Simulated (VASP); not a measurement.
Write the native input for VASP 6.6.1 that does the following.

| Item | Value |
| --- | --- |
| Task | single point |
| Functional | PBE |
| Potentials or basis | VASP PAW PBE potentials, release 64 (Ag) |
| Cutoff | 520 eV |
| k mesh | 1 × 1 × 13 |
| Occupations | gaussian, width 0.05 eV |
| Spin | no spin polarisation |
| Dipole correction | no |
| Further INCAR settings | ALGO = Fast; EDIFF = 1e-06; NBANDS = 54 |

The structure of Ag lies in POSCAR:

```
Ag
1.0
   13.1000000000      0.0000000000      0.0000000000
    0.0000000000     13.4000000000      0.0000000000
    0.0000000000      0.0000000000      4.1471786766
Ag
8
Direct
    0.3417107375      0.6547454730      0.0000000000
    0.6582892625      0.3452545270      0.0000000000
    0.6582892625      0.6547454730      0.0000000000
    0.3417107375      0.5000000000      0.5000000000
    0.6582892625      0.5000000000      0.5000000000
    0.5000000000      0.3452545270      0.5000000000
    0.5000000000      0.6547454730      0.5000000000
    0.5000000000      0.5000000000      0.0000000000
```

One way to write it, as run:

INCAR

```
  PREC = Accurate
  ENCUT = 520
  EDIFF = 1E-6
  ISMEAR = 0
  SIGMA = 0.05
  LREAL = F
  LASPH = T
  NELM = 60
  ALGO = Fast
  ISIF = 2
  LWAVE = F
  LCHARG = F
  GGA = PE
  NBANDS = 54
```

KPOINTS

```
Automatic mesh
0
Gamma
  1 1 13
```

Potentials or basis: VASP PAW PBE potentials, release 64 (Ag).

Run with:

```bash
$ cat potpaw_PBE.64/Ag/POTCAR > POTCAR
$ mpirun -np 1 vasp_std > vasp.out
```

Results of the run:

The largest force is 0.661 eV/Å. The band gap on the k mesh is zero (bands 44 and 45 overlap by 0.07 eV).

It took 9.2 min on 1 thread of Oxide Virtual Turin-like Processor, on a shared host, peak memory 0.65 GiB.
